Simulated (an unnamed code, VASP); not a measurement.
# One calculation of Zr3TiB4, two programs

```
Zr Ti B
1.0
     0.00015   -3.19902    0.00036
    -4.96438    0.00020   -0.00430
     0.13256    0.00050   -6.49578
Zr Ti B
3 1 4
Direct
  0.50001 0.12367 0.82930
  0.50001 0.36820 0.31843
  0.99998 0.62484 0.67529
  0.99999 0.86455 0.18366
  0.00003 0.43038 0.02835
  0.50001 0.60202 0.97789
  0.49997 0.90516 0.46494
  0.00001 0.08118 0.52213
```

Change from the starting cell: cell x1, atoms moved at random (sigma 0.05 Å) and cell strained at random (1.5 %), then relaxed without symmetry.

Alike in both runs: functional PBE; k mesh 6 × 4 × 4; occupations gaussian, width 0.2 eV; no spin polarisation.

The unnamed code relaxed the structure, and its values are those at the end. VASP's run is a single point on that final structure, the one shown.

|  | VASP | unnamed code |
| --- | --- | --- |
| version | VASP 6.6.1 | unnamed code |
| potentials or method | VASP PAW PBE potentials, release 64 (Zr_sv, Ti_sv, B) | scalar-relativistic, plane waves, PAW |
| plane-wave cutoff (eV) | 520 | 420 |
| valence electrons in the cell | 60 | 60 |

```csv
,VASP,unnamed code,unnamed code less VASP
gap on the k mesh at the Fermi level (eV),none,none,-
pressure (GPa),0.1,0.0,-0.08
rms of the force components (eV/Å),0.007,0.006,-0.0006
```

A gap of «none» marks a metal or a gap that the smearing closes. With one functional, cell and mesh, what is left measures potentials, basis and numerics.

Run times:

|  | unnamed code | VASP |
| --- | --- | --- |
| wall time | 74 s | not given |
| run on | 1 thread | 1 core |
| processor | Intel Xeon Platinum 8488C (Sapphire Rapids) | Intel Xeon 6975P-C (Granite Rapids) |
| launch command | `dft run input.yaml --threads 1 --pin off --max-ram 2560MiB --backend cpu --events-out ev --progress --plain --runs-dir out` | `mpirun -np 1 vasp_std > vasp.out` |

Each run was timed once on a shared host, so it is rough. The unnamed code's time covers its whole relaxation, of 6 steps. The unnamed code was a development build. These times show the scale of the cost.
